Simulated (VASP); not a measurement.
# Cr (Im-3m) in VASP: notebook

The runs below take Cr through single point, with revPBE.

All numbers are computed with VASP 6.6.1; they aren't measurements. Logs are shortened: lines on timing, memory, paths and dates and some standing lists are left out, and cuts for length are marked.

## (1) The cell of the first run

It takes space group Im-3m (No. 229, cubic). Conventional cell: a = 2.784 Å, b = 2.784 Å, c = 2.784 Å, α = 90.00°, β = 90.00°, γ = 90.00°. Within 3.2 Å of Cr (site symmetry m-3m) lie 14 Cr at 2.41 to 2.78 Å.

## (2) Single point, revPBE (10.79 Å³/atom)

INCAR reads:

```
PREC = Accurate
ENCUT = 500
EDIFF = 1E-6
ISMEAR = -1
SIGMA = 0.1
LREAL = False
LASPH = True
NELM = 120
ALGO = Normal
ISIF = 2
LWAVE = False
LCHARG = False
GGA = RE
NBANDS = 12
GGA_COMPAT = False
```

KPOINTS reads:

```
regular mesh
0
Gamma
  25 25 25
```

POSCAR reads:

```
Cr
1.0
   -1.3921116423      1.3921116423      1.3921116423
    1.3921116423     -1.3921116423      1.3921116423
    1.3921116423      1.3921116423     -1.3921116423
Cr
1
Direct
    0.0000000000      0.0000000000      0.0000000000
```

Potentials or basis: VASP PAW PBE potentials, release 64 (Cr_pv).

The run is started by

```console
> cat potpaw_PBE.64/Cr_pv/POTCAR > POTCAR
> mpirun -np 1 vasp_std > vasp.out
```

OUTCAR:

```text
PREC = Accurate
   ENCUT = 500
   EDIFF = 1E-6
   ISMEAR = -1
   LREAL = False
   LASPH = True
   NELM = 120
   ISIF = 2
   GGA = RE

 ion  position               nearest neighbor table
   1  0.000  0.000  0.000-

  LATTYP: Found a body centered cubic cell.
 ALAT       =     2.7842232846

  Lattice vectors:

 A1 = (  -1.3921116423,   1.3921116423,   1.3921116423)
 A2 = (   1.3921116423,  -1.3921116423,   1.3921116423)
 A3 = (   1.3921116423,   1.3921116423,  -1.3921116423)

Analysis of symmetry for initial positions (statically):
=====================================================================
 Subroutine PRICEL returns:
 Original cell was already a primitive cell.

 Routine SETGRP: Setting up the symmetry group for a
 body centered cubic supercell.

 Subroutine GETGRP returns: Found 48 space group operations
 (whereof 48 operations were pure point group operations)
 out of a pool of 48 trial point group operations.

The static configuration has the point symmetry O_h .

Analysis of symmetry for dynamics (positions and initial velocities):
=====================================================================
 Subroutine PRICEL returns:
 Original cell was already a primitive cell.

 Routine SETGRP: Setting up the symmetry group for a
 body centered cubic supercell.

 Subroutine GETGRP returns: Found 48 space group operations
 (whereof 48 operations were pure point group operations)
 out of a pool of 48 trial point group operations.

The dynamic configuration has the point symmetry O_h .

 Subroutine INISYM returns: Found 48 space group operations
 (whereof 48 operations are pure point group operations),
 and found     1 'primitive' translations

----------------------------------------------------------------------------------------

                                     Primitive cell

  volume of cell :      10.7915

  direct lattice vectors                    reciprocal lattice vectors
    -1.392111642  1.392111642  1.392111642     0.000000000  0.359166596  0.359166596
     1.392111642 -1.392111642  1.392111642     0.359166596  0.000000000  0.359166596
     1.392111642  1.392111642 -1.392111642     0.359166596  0.359166596  0.000000000

  length of vectors
     2.411208094  2.411208094  2.411208094     0.507938271  0.507938271  0.507938271

  position of ions in fractional coordinates (direct lattice)
     0.000000000  0.000000000  0.000000000

  ion indices of the primitive-cell ions
   primitive index   ion index
                 1           1

----------------------------------------------------------------------------------------

 KPOINTS: regular mesh

Automatic generation of k-mesh.
 Grid dimensions read from file:
 generate k-points for:   25   25   25

 Generating k-lattice:

  Cartesian coordinates                     Fractional coordinates (reciprocal lattice)
     0.000000000  0.014366664  0.014366664     0.040000000  0.000000000  0.000000000
     0.014366664  0.000000000  0.014366664     0.000000000  0.040000000  0.000000000
     0.014366664  0.014366664  0.000000000     0.000000000  0.000000000  0.040000000

  Length of vectors
     0.020317531  0.020317531  0.020317531

  Shift w.r.t. Gamma in fractional coordinates (k-lattice)
     0.000000000  0.000000000  0.000000000

 Subroutine IBZKPT returns following result:
 ===========================================

 Found    455 irreducible k-points:

 Following reciprocal coordinates:
            Coordinates               Weight
  0.000000  0.000000  0.000000      1.000000
  0.040000  0.000000  0.000000     12.000000
  0.080000  0.000000  0.000000     12.000000
  0.120000  0.000000  0.000000     12.000000
  0.160000  0.000000  0.000000     12.000000
  0.200000  0.000000  0.000000     12.000000
[... 16 lines left out ...]
  0.400000  0.040000  0.000000     48.000000
  0.440000  0.040000  0.000000     48.000000
 [... further k-points ...]
   k-points           NKPTS =    455   k-points in BZ     NKDIM =    455   number of bands    NBANDS=     12
   number of dos      NEDOS =    301   number of ions     NIONS =      1
   total plane-waves  NPLWV =   5832
   dimension x,y,z NGX =    18 NGY =   18 NGZ =   18
   dimension x,y,z NGXF=    36 NGYF=   36 NGZF=   36
   ions per type =               1
   NGX,Y,Z   is equivalent  to a cutoff of  12.41, 12.41, 12.41 a.u.
   NGXF,Y,Z  is equivalent  to a cutoff of  24.82, 24.82, 24.82 a.u.
 SYSTEM =  unknown system
   PREC   = accura    normal or accurate (medium, high low for compatibility)
   ISTART =      0    job   : 0-new  1-cont  2-samecut
   ICHARG =      2    charge: 1-file 2-atom 10-const
   ISPIN  =      1    spin polarized calculation?
   LNONCOLLINEAR =      F non collinear calculations
   LSORBIT =      F    spin-orbit coupling
   LASPH  =      T    aspherical Exc in radial PAW
   ENCUT  =  500.0 eV  36.75 Ry    6.06 a.u.   4.40  4.40  4.40*2*pi/ulx,y,z
   NELM   =    120;   NELMIN=  2; NELMDL= -5     # of ELM steps
   EDIFF  = 0.1E-05   stopping-criterion for ELM
   LREAL  =      F    real-space projection
   EDIFFG = 0.1E-04   stopping-criterion for IOM
   NSW    =      0    number of steps for IOM
   IBRION =     -1    ionic relax: 0-MD 1-quasi-New 2-CG
   NFREE  =      0    steps in history (QN), initial steepest desc. (CG)
   ISIF   =      2    stress and relaxation
   ISYM   =      2    0-nonsym 1-usesym 2-fastsym
   POTIM  = 0.5000    time-step for ionic-motion
   TEBEG  =    0.0;   TEEND  =   0.0 temperature during run
   PSTRESS=    0.0 pullay stress
   NELECT =      12.0000    total number of electrons
   NUPDOWN=      -1.0000    fix difference up-down
   EMIN   =  10.00;   EMAX   =-10.00  energy-range for DOS
   EFERMI =   0.00;   METHOD = LEGACY
   ISMEAR =    -1;   SIGMA  =   0.10  broadening in eV -4-tet -1-fermi 0-gaus
   EFERMI_NEDOS =   21; number of points for ismear=-14 and -15
   IALGO  =     38    algorithm
   IMIX   =      4    mixing-type and parameters
     AMIX     =   0.40;   BMIX     =  1.00
     AMIX_MAG =   1.60;   BMIX_MAG =  1.00
  volume/ion in A,a.u.               =      10.79        72.82
  Fermi-wavevector in a.u.,A,eV,Ry     =   1.696060  3.205088 39.138780  2.876619
  Thomas-Fermi vector in A             =   2.776991
   LORBIT       =      0    0 simple, 1 ext, 2 COOP (PROOUT), +10 PAW based schemes
   GGA     = RE    functional components
   LHFCALC =     F    Hartree Fock is set to
   AEXX    =    0.0000 exact exchange contribution
   IVDW    =     0    specifies the selected vdW correction
   LEPSILON=     F    determine dielectric tensor
   LRPA    =     F    only Hartree local field effects (RPA)
 non-spin polarized calculation
  energy-cutoff  :      500.00
  volume of cell :       10.79
 maximum number of plane-waves:       281
 NGX is ok and might be reduce to    18

 number of electron      12.0000010 magnetization

 Free energy of the ion-electron system (eV)
  ---------------------------------------------------
  ext. energy  EPLUGINS =         0.00000000
  ---------------------------------------------------
  free energy    TOTEN  =        -9.04830101 eV

  energy without entropy =       -9.02505620  energy(sigma->0) =       -9.03667861

 E-fermi :  12.0674     XC(G=0): -13.9907

 val. band max:       12.0626045009   @ k =   0.0800   0.0800   0.0400
 cond. band min:      12.0680619989   @ k =  -0.3600   0.3600   0.2800
 fundamental gap:      0.0054574980
 Fermi energy:        12.0673750721

 k-point     1 :       0.0000    0.0000    0.0000
  band No.  band energies     occupation
      1     -30.6195      2.00000
      2     -30.6195      2.00000
      3     -30.6195      2.00000
      4       3.9537      2.00000
      5      11.0554      1.99992
      6      11.0554      1.99992
      7      11.0554      1.99992
      8      13.3065      0.00001
      9      13.3065      0.00001
     10      19.2440      0.00000
     11      34.8764      0.00000
     12      34.8764      0.00000

 k-point     2 :       0.0400    0.0000    0.0000
  band No.  band energies     occupation
      1     -30.6386      2.00000
      2     -30.6253      2.00000
      3     -30.6199      2.00000
      4       4.0288      2.00000
      5      11.0248      1.99994
      6      11.0508      1.99992
      7      11.1078      1.99986
      8      13.2705      0.00001
      9      13.3084      0.00001
     10      19.2438      0.00000
     11      34.7310      0.00000
     12      34.8659      0.00000

 k-point     3 :       0.0800    0.0000    0.0000
  band No.  band energies     occupation
      1     -30.6934      2.00000
      2     -30.6419      2.00000
      3     -30.6203      2.00000
      4       4.2507      2.00000
      5      10.9358      1.99998
      6      11.0323      1.99994
      7      11.2633      1.99936
      8      13.1753      0.00003
      9      13.3150      0.00001
     10      19.2437      0.00000
     11      34.3017      0.00000
     12      34.8046      0.00000

 k-point     4 :       0.1200    0.0000    0.0000
  band No.  band energies     occupation
      1     -30.7803      2.00000
      2     -30.6682      2.00000
      3     -30.6210      2.00000
      4       4.6082      2.00000
      5      10.7965      1.99999
      6      10.9881      1.99996
      7      11.5166      1.99192
      8      13.0556      0.00010
      9      13.3276      0.00001
     10      19.2436      0.00000
     11      33.6004      0.00000
     12      34.6150      0.00000

 k-point     5 :       0.1600    0.0000    0.0000
  band No.  band energies     occupation
      1     -30.8930      2.00000
      2     -30.7026      2.00000
      3     -30.6220      2.00000
      4       5.0802      2.00000
      5      10.6183      2.00000
      6      10.9083      1.99998
      7      11.8585      1.77952
      8      12.9563      0.00028
      9      13.3483      0.00001
     10      19.2434      0.00000
     11      32.6424      0.00000
     12      34.2200      0.00000
[... 228 lines left out ...]
      1     -31.4964      2.00000
      2     -30.8931      2.00000
      3     -30.6342      2.00000
      4       7.2470      2.00000
      5       9.7154      2.00000
      6      11.1864      1.99970
      7      13.1220      0.00005
      8      13.5934      0.00000
      9      14.1187      0.00000
     10      19.2410      0.00000
     11      26.4592      0.00000
     12      30.9406      0.00000

 k-point    22 :       0.3600    0.0400    0.0000
  band No.  band energies     occupation
      1     -31.5996      2.00000
      2     -30.9275      2.00000
      3     -30.6353      2.00000
      4       7.3460      2.00000
      5       9.5660      2.00000
      6      11.7440      1.92414
      7      13.2284      0.00002
      8      13.6644      0.00000
      9      14.5955      0.00000
     10      19.2396      0.00000
     11      25.0932      0.00000
     12      30.3721      0.00000

 k-point    23 :       0.4000    0.0400    0.0000
  band No.  band energies     occupation
      1     -31.6778      2.00000
      2     -30.9536      2.00000
      3     -30.6360      2.00000
      4       7.3501      2.00000
      5       9.4544      2.00000
      6      12.3361      0.12741
      7      13.3028      0.00001
      8      13.7559      0.00000
      9      14.9924      0.00000
     10      19.2375      0.00000
     11      23.9323      0.00000
     12      29.9446      0.00000

 k-point    24 :       0.4400    0.0400    0.0000
  band No.  band energies     occupation
      1     -31.7264      2.00000
      2     -30.9700      2.00000
      3     -30.6365      2.00000
      4       7.3274      2.00000
      5       9.3854      2.00000
      6      12.7866      0.00150
      7      13.3219      0.00001
      8      13.8652      0.00000
      9      15.2654      0.00000
     10      19.2351      0.00000
     11      23.1217      0.00000
     12      29.6796      0.00000

 [... further k-points ...]

------------------------ aborting loop because EDIFF is reached ----------------------------------------

  FORCE on cell =-STRESS in cart. coord.  units (eV):
  Direction    XX          YY          ZZ          XY          YZ          ZX
  --------------------------------------------------------------------------------------
  -------------------------------------------------------------------------------------
  Total        1.6008422      1.6008422      1.6008422     -0.0000000      0.0000000      0.0000000
  in kB      237.6713967    237.6713967    237.6713967     -0.0000000      0.0000000      0.0000000
  external PRESSURE =     237.6713967 kB  Pullay stress =       0.0000000 kB

 VOLUME and BASIS-vectors are now :
 -----------------------------------------------------------------------------
  energy-cutoff  :      500.00
  volume of cell :       10.79
      direct lattice vectors                 reciprocal lattice vectors
    -1.392111642  1.392111642  1.392111642     0.000000000  0.359166596  0.359166596
     1.392111642 -1.392111642  1.392111642     0.359166596  0.000000000  0.359166596
     1.392111642  1.392111642 -1.392111642     0.359166596  0.359166596  0.000000000

 POSITION                                       TOTAL-FORCE (eV/Angst)
 -----------------------------------------------------------------------------------
      0.00000      0.00000      0.00000         0.000000     -0.000000      0.000000
 -----------------------------------------------------------------------------------
    total drift:                                0.000000     -0.000000     -0.000000

  FREE ENERGIE OF THE ION-ELECTRON SYSTEM (eV)
  ---------------------------------------------------
  free  energy   TOTEN  =        -9.0483010128 eV

  energy  without entropy=       -9.0250562003  energy(sigma->0) =       -9.03667861
```

Run time: 40 s. Hardware: 1 thread of Intel Xeon 8481C, shared host; peak memory 0.16 GiB.

Results:

```
Free energy            : -9.0483 eV
Pressure               : 23.8 GPa
Band gap on the k mesh : zero (bands 6 and 7 overlap by 3.63 eV)
```

Caveat: the cell stands under pressure; the PAW data sets were made with another functional, which shifts forces and pressure a little; the run has no spin polarisation.

## (3) Single point, revPBE (13.14 Å³/atom)

This run uses another cell than the first one, of 13.14 Å³/atom.

INCAR reads:

```
SYSTEM = Cr
  PREC = Accurate
  ENCUT = 500
  EDIFF = 1E-6
  ISMEAR = -1
  SIGMA = 0.1
  LREAL = .FALSE.
  LASPH = .TRUE.
  NELM = 120
  ALGO = Normal
  ISIF = 2
  LWAVE = .FALSE.
  LCHARG = .FALSE.
  GGA = RE
  NBANDS = 12
  GGA_COMPAT = .FALSE.
```

KPOINTS reads:

```
Automatic mesh
0
G
  25 25 25
  0 0 0
```

POSCAR reads:

```
Cr
1.0
   -1.4864516838      1.4864516838      1.4864516838
    1.4864516838     -1.4864516838      1.4864516838
    1.4864516838      1.4864516838     -1.4864516838
Cr
1
Direct
    0.0000000000      0.0000000000      0.0000000000
```

Potentials or basis: VASP PAW PBE potentials, release 64 (Cr_pv).

The run is started by

```console
> cat potpaw_PBE.64/Cr_pv/POTCAR > POTCAR
> mpirun -np 1 vasp_std > vasp.out
```

Wall time 35 s (1 thread of Intel Xeon 8481C, shared host); peak memory 0.18 GiB.

Results (log left out):

- Free energy: -9.0039 eV
- Pressure: -22.3 GPa
- Band gap on the k mesh: zero (bands 6 and 7 overlap by 2.75 eV)

Levels at points of the mesh, in eV from the Fermi level:
| k point | band 3 | band 4 | band 5 | band 6 | band 7 | band 8 | band 9 | band 10 |
| --- | --- | --- | --- | --- | --- | --- | --- | --- |
| (0.00, 0.00, 0.00) | -42.92 | -7.36 | -0.75 | -0.75 | -0.75 | 1.00 | 1.00 | 7.11 |

Caveat: the cell stands under tension; the PAW data sets were made with another functional, which shifts forces and pressure a little; the run has no spin polarisation. Spin polarisation is off, so any magnetic state and its effect on volume and gap are missing.
